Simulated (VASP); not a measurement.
A run of VASP 6.6.1 is set up as follows.

Contents of INCAR:

```
  PREC = Accurate
  ENCUT = 840
  EDIFF = 1E-6
  ISMEAR = 0
  SIGMA = 0.15
  LREAL = F
  LASPH = T
  NELM = 120
  ALGO = Normal
  ISIF = 2
  LWAVE = F
  LCHARG = F
  GGA = PE
  NBANDS = 19
  GGA_COMPAT = F
```

File KPOINTS:

```
regular mesh
0
Gamma
  4 4 4
```

Contents of POSCAR:

```
MgF2
1.0
    0.0000000000      2.5036343021      2.5036343021
    2.5036343021      0.0000000000      2.5036343021
    2.5036343021      2.5036343021      0.0000000000
Mg F
1 2
Direct
    0.5000000000      0.5000000000      0.5000000000
    0.2500000000      0.2500000000      0.2500000000
    0.7500000000      0.7500000000      0.7500000000
```

Potentials or basis: VASP PAW PBE potentials, release 64 (Mg_sv, F).

Run with:

```bash
$ cat potpaw_PBE.64/Mg_sv/POTCAR potpaw_PBE.64/F/POTCAR > POTCAR
$ mpirun -np 1 vasp_std > vasp.out
```

Q: Predict the pressure.

A: -0.6 GPa.

Q: What does it give for the band gap on the k mesh?

A: 6.14 eV (least direct gap 6.77 eV).

Caveat: the k points lie up to 0.54 Å⁻¹ apart. A k mesh can miss the band edges.

Time and hardware: the PBE single point behind this (3 atoms in its input) needed 13 s of wall time on one MPI rank of Intel Xeon Platinum 8259CL (Skylake/Cascade Lake). The host was shared with other jobs, which can slow a run.
